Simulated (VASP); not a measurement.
A run of VASP 6.6.1 is set up as follows.

File INCAR:

```
PREC = Accurate
ENCUT = 400
EDIFF = 1E-6
ISMEAR = 0
SIGMA = 0.1
LREAL = False
LASPH = True
NELM = 120
ALGO = Normal
ISIF = 2
LWAVE = False
LCHARG = False
LDIPOL = True
IDIPOL = 3
DIPOL = 0.5 0.5 0.381
NBANDS = 22
GGA_COMPAT = False
NELMDL = -8
```

File KPOINTS:

```
regular mesh
0
Gamma
  12 12 1
```

POSCAR

```
Al
1.0
    2.8143536329      0.0000000000      0.0000000000
   -1.4071768165      2.4373017414      0.0000000000
    0.0000000000      0.0000000000     31.7377649906
Al
8
Direct
    0.3333333333      0.6666666667      0.1260328193
    0.0000000000      0.0000000000      0.1988768783
    0.6666666667      0.3333333333      0.2717209373
    0.0000000000      0.0000000000      0.3445649962
    0.3333333333      0.6666666667      0.4167133939
    0.0000000000      0.0000000000      0.4899430426
    0.6666666667      0.3333333333      0.5631201551
    0.0000000000      0.0000000000      0.6376556445
```

Potentials or basis: VASP PAW LDA potentials, release 64 (Al).

Run with:

```console
$ cat potpaw_LDA.64/Al/POTCAR > POTCAR
$ mpirun -np 1 vasp_std > vasp.out
```

(1) Predict the largest force.

(2) What does it give for the band gap on the k mesh?

Results:

(1) 0.050 eV/Å.

(2) zero (bands 12 and 13 overlap by 3.26 eV).

Cost: the LDA single point behind this (8 atoms in its input) took 3.4 min (wall time) on one MPI rank of Intel Xeon (Emerald Rapids). The host was shared, so the time is rough.
